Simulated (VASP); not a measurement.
# Cr (Im-3m) in VASP: notebook, part 2 of 2

VASP 6.6.1. The steps go on from the part before.

## 4. Relaxation of cell and atoms, PBE+D3(BJ)

This run uses another cell than the first one, of 11.23 Å³/atom.

INCAR

```
PREC     = Accurate       # precision mode
ENCUT    = 500            # plane-wave cutoff, eV
EDIFF    = 1E-7           # SCF threshold, eV
ISMEAR   = 0              # smearing method
SIGMA    = 0.1            # smearing width, eV
LREAL    = False          # projectors in reciprocal space
LASPH    = True           # aspherical terms in the spheres
NELM     = 120            # most SCF steps
ALGO     = Normal         # electronic algorithm
ISIF     = 3              # what is computed and relaxed
LWAVE    = False          # write WAVECAR
LCHARG   = False          # write CHGCAR
GGA      = PE             # functional
IVDW     = 12             # dispersion correction
IBRION   = 2              # ionic algorithm
NSW      = 100            # ionic steps
EDIFFG   = -0.005         # ionic threshold
GGA_COMPAT= False        
NELMIN   = 4
```

KPOINTS

```
Automatic mesh
0
Gamma
  14 14 14
```

POSCAR

```
Cr
1.0
    2.8211466467      0.0000000000      0.0000000000
    0.0000000000      2.8211466467      0.0000000000
    0.0000000000      0.0000000000      2.8211466467
Cr
2
Direct
    0.0000000000      0.0000000000      0.0000000000
    0.5000000000      0.5000000000      0.5000000000
```

Potentials or basis: VASP PAW PBE potentials, release 64 (Cr_pv).

Command:

```bash
$ cat potpaw_PBE.64/Cr_pv/POTCAR > POTCAR
$ mpirun -np 1 vasp_std > vasp.out
```

OUTCAR:

```text
PREC = Accurate
   ENCUT = 500
   EDIFF = 1E-7
   ISMEAR = 0
   LREAL = False
   LASPH = True
   NELM = 120
   ISIF = 3
   GGA = PE
   IVDW = 12
   IBRION = 2
   NSW = 100
   EDIFFG = -0.005
   NELMIN = 4
 IVDW          = 12

 ion  position               nearest neighbor table
   1  0.000  0.000  0.000-   2 2.44   2 2.44   2 2.44   2 2.44   2 2.44   2 2.44   2 2.44   2 2.44

   2  0.500  0.500  0.500-   1 2.44   1 2.44   1 2.44   1 2.44   1 2.44   1 2.44   1 2.44   1 2.44

  LATTYP: Found a simple cubic cell.
 ALAT       =     2.8211466467

  Lattice vectors:

 A1 = (   2.8211466467,   0.0000000000,   0.0000000000)
 A2 = (   0.0000000000,   2.8211466467,   0.0000000000)
 A3 = (   0.0000000000,   0.0000000000,   2.8211466467)

Analysis of symmetry for initial positions (statically):
=====================================================================
 Subroutine PRICEL returns following result:

  LATTYP: Found a body centered cubic cell.
 ALAT       =     2.8211466467

  Lattice vectors:

 A1 = (   1.4105733233,   1.4105733234,  -1.4105733233)
 A2 = (  -1.4105733233,   1.4105733233,   1.4105733233)
 A3 = (   1.4105733233,  -1.4105733233,   1.4105733234)

   2 primitive cells build up your supercell.

 Routine SETGRP: Setting up the symmetry group for a
 simple cubic supercell.

 Subroutine GETGRP returns: Found 48 space group operations
 (whereof 48 operations were pure point group operations)
 out of a pool of 48 trial point group operations.

The static configuration has the point symmetry O_h .

Analysis of symmetry for dynamics (positions and initial velocities):
=====================================================================
 Subroutine PRICEL returns following result:

  LATTYP: Found a body centered cubic cell.
 ALAT       =     2.8211466467

  Lattice vectors:

 A1 = (   1.4105733233,   1.4105733234,  -1.4105733233)
 A2 = (  -1.4105733233,   1.4105733233,   1.4105733233)
 A3 = (   1.4105733233,  -1.4105733233,   1.4105733234)

   2 primitive cells build up your supercell.

 Routine SETGRP: Setting up the symmetry group for a
 simple cubic supercell.

 Subroutine GETGRP returns: Found 48 space group operations
 (whereof 48 operations were pure point group operations)
 out of a pool of 48 trial point group operations.

The dynamic configuration has the point symmetry O_h .

 Subroutine INISYM returns: Found 48 space group operations
 (whereof 48 operations are pure point group operations),
 and found     2 'primitive' translations

----------------------------------------------------------------------------------------

                                     Primitive cell

  volume of cell :      11.2266

  direct lattice vectors                    reciprocal lattice vectors
     1.410573323  1.410573323 -1.410573323     0.354465799  0.354465799  0.000000000
    -1.410573323  1.410573323  1.410573323    -0.000000000  0.354465799  0.354465799
     1.410573323 -1.410573323  1.410573323     0.354465799  0.000000000  0.354465799

  length of vectors
     2.443184664  2.443184664  2.443184664     0.501290340  0.501290340  0.501290340

  position of ions in fractional coordinates (direct lattice)
     0.000000000  0.000000000  0.000000000

  ion indices of the primitive-cell ions
   primitive index   ion index
                 1           1

----------------------------------------------------------------------------------------

 KPOINTS: Automatic mesh

Automatic generation of k-mesh.
 Grid dimensions read from file:
 generate k-points for:   14   14   14

 Generating k-lattice:

  Cartesian coordinates                     Fractional coordinates (reciprocal lattice)
     0.025318986  0.000000000  0.000000000     0.071428571  0.000000000  0.000000000
     0.000000000  0.025318986  0.000000000     0.000000000  0.071428571  0.000000000
     0.000000000  0.000000000  0.025318986     0.000000000  0.000000000  0.071428571

  Length of vectors
     0.025318986  0.025318986  0.025318986

  Shift w.r.t. Gamma in fractional coordinates (k-lattice)
     0.000000000  0.000000000  0.000000000

 Subroutine IBZKPT returns following result:
 ===========================================

 Found    120 irreducible k-points:

 Following reciprocal coordinates:
            Coordinates               Weight
  0.000000  0.000000  0.000000      1.000000
  0.071429  0.000000  0.000000      6.000000
  0.142857  0.000000  0.000000      6.000000
  0.214286  0.000000  0.000000      6.000000
  0.285714  0.000000  0.000000      6.000000
  0.357143  0.000000  0.000000      6.000000
[... 16 lines left out ...]
  0.285714  0.214286  0.000000     24.000000
  0.357143  0.214286  0.000000     24.000000
 [... further k-points ...]
   k-points           NKPTS =    120   k-points in BZ     NKDIM =    120   number of bands    NBANDS=     16
   number of dos      NEDOS =    301   number of ions     NIONS =      2
   total plane-waves  NPLWV =  13824
   dimension x,y,z NGX =    24 NGY =   24 NGZ =   24
   dimension x,y,z NGXF=    48 NGYF=   48 NGZF=   48
   ions per type =               2
   NGX,Y,Z   is equivalent  to a cutoff of  14.14, 14.14, 14.14 a.u.
   NGXF,Y,Z  is equivalent  to a cutoff of  28.29, 28.29, 28.29 a.u.
 SYSTEM =  unknown system
   PREC   = accura    normal or accurate (medium, high low for compatibility)
   ISTART =      0    job   : 0-new  1-cont  2-samecut
   ICHARG =      2    charge: 1-file 2-atom 10-const
   ISPIN  =      1    spin polarized calculation?
   LNONCOLLINEAR =      F non collinear calculations
   LSORBIT =      F    spin-orbit coupling
   LASPH  =      T    aspherical Exc in radial PAW
   ENCUT  =  500.0 eV  36.75 Ry    6.06 a.u.   5.14  5.14  5.14*2*pi/ulx,y,z
   NELM   =    120;   NELMIN=  4; NELMDL= -5     # of ELM steps
   EDIFF  = 0.1E-06   stopping-criterion for ELM
   LREAL  =      F    real-space projection
   EDIFFG = -.5E-02   stopping-criterion for IOM
   NSW    =    100    number of steps for IOM
   IBRION =      2    ionic relax: 0-MD 1-quasi-New 2-CG
   NFREE  =      1    steps in history (QN), initial steepest desc. (CG)
   ISIF   =      3    stress and relaxation
   ISYM   =      2    0-nonsym 1-usesym 2-fastsym
   POTIM  = 0.5000    time-step for ionic-motion
   TEBEG  =    0.0;   TEEND  =   0.0 temperature during run
   PSTRESS=    0.0 pullay stress
   NELECT =      24.0000    total number of electrons
   NUPDOWN=      -1.0000    fix difference up-down
   EMIN   =  10.00;   EMAX   =-10.00  energy-range for DOS
   EFERMI =   0.00;   METHOD = LEGACY
   ISMEAR =     0;   SIGMA  =   0.10  broadening in eV -4-tet -1-fermi 0-gaus
   EFERMI_NEDOS =   21; number of points for ismear=-14 and -15
   IALGO  =     38    algorithm
   IMIX   =      4    mixing-type and parameters
     AMIX     =   0.40;   BMIX     =  1.00
     AMIX_MAG =   1.60;   BMIX_MAG =  1.00
  volume/ion in A,a.u.               =      11.23        75.76
  Fermi-wavevector in a.u.,A,eV,Ry     =   1.673862  3.163140 38.120982  2.801813
  Thomas-Fermi vector in A             =   2.758759
   LORBIT       =      0    0 simple, 1 ext, 2 COOP (PROOUT), +10 PAW based schemes
   GGA     = PE    functional components
   LHFCALC =     F    Hartree Fock is set to
   AEXX    =    0.0000 exact exchange contribution
   IVDW    =    12    specifies the selected vdW correction
   LEPSILON=     F    determine dielectric tensor
   LRPA    =     F    only Hartree local field effects (RPA)
 conjugate gradient relaxation of ions
 non-spin polarized calculation
 Gauss-broadening in eV      SIGMA  =   0.10
  energy-cutoff  :      500.00
  volume of cell :       22.45
 maximum number of plane-waves:       587
 NGX is ok and might be reduce to    24

--------------------------------------- Ionic step        1  -------------------------------------------

 number of electron      24.0000011 magnetization

 Free energy of the ion-electron system (eV)
  ---------------------------------------------------
  ext. energy  EPLUGINS =         0.00000000
  ---------------------------------------------------
  free energy    TOTEN  =       -19.02251121 eV

  energy without entropy =      -19.01552416  energy(sigma->0) =      -19.01901769

------------------------ aborting loop because EDIFF is reached ----------------------------------------

 Edisp (eV)   -1.02000

 E8    (eV) :    -0.4538
[... 71 lines left out ...]
--------------------------------------- Ionic step        3  -------------------------------------------

 number of electron      24.0000012 magnetization

 Free energy of the ion-electron system (eV)
  ---------------------------------------------------
  ext. energy  EPLUGINS =         0.00000000
  ---------------------------------------------------
  free energy    TOTEN  =       -19.02093994 eV

  energy without entropy =      -19.01396055  energy(sigma->0) =      -19.01745025

 E-fermi :  11.4425     XC(G=0): -13.8493

 val. band max:       11.4344841236   @ k =   0.2143   0.2143   0.0000
 cond. band min:      11.4554561143   @ k =   0.4286   0.1429   0.0000
 fundamental gap:      0.0209719906
 Fermi energy:        11.4425124738

 k-point     1 :       0.0000    0.0000    0.0000
  band No.  band energies     occupation
      1     -31.9686      2.00000
      2     -31.9686      2.00000
      3     -31.9686      2.00000
      4     -31.2811      2.00000
      5     -31.2811      2.00000
      6     -31.2811      2.00000
[... 433 lines left out ...]
      3     -31.7264      2.00000
      4     -31.5624      2.00000
      5     -31.4926      2.00000
      6     -31.3238      2.00000
[... 8 lines left out ...]
     15      12.5766      0.00000
     16      13.0445      0.00000

 [... further k-points ...]

------------------------ aborting loop because EDIFF is reached ----------------------------------------

 Edisp (eV)   -1.02162

 E8    (eV) :    -0.4546
[... 25 lines left out ...]
  FREE ENERGIE OF THE ION-ELECTRON SYSTEM (eV)
  ---------------------------------------------------
  free  energy   TOTEN  =       -20.0425600213 eV

  energy  without entropy=      -20.0355806301  energy(sigma->0) =      -20.03907033

 reached required accuracy - stopping structural energy minimisation
```

It took 59 s on 1 thread of Intel Xeon 8481C, shared host; peak memory 0.17 GiB.

What came out:

- Free energy: -20.0426 eV
- Relaxed volume: 11.21 Å³/atom
- Relaxed cell: a = 2.820 Å, b = 2.820 Å, c = 2.820 Å, α = 90.00°, β = 90.00°, γ = 90.00°
- Space group after relaxing (to 0.1 Å): Im-3m (No. 229)
- Energy gained by relaxing: 0.0 meV/atom
- Ionic steps: 3
- Pressure after relaxing: 0.0 GPa
- Band gap on the k mesh: zero (bands 12 and 13 overlap by 1.61 eV)
- Dispersion energy per atom: -0.511 eV

Final structure:
```xyz
2
Lattice="2.8197 0.0000 0.0000 0.0000 2.8197 0.0000 0.0000 0.0000 2.8197" Properties=species:S:1:pos:R:3 pbc="T T T"
Cr    0.0000    0.0000    0.0000
Cr    1.4099    1.4099    1.4099
```

Caveat: the run has no spin polarisation.

The gap in the log of VASP goes by the Fermi energy; the results here count the filled bands.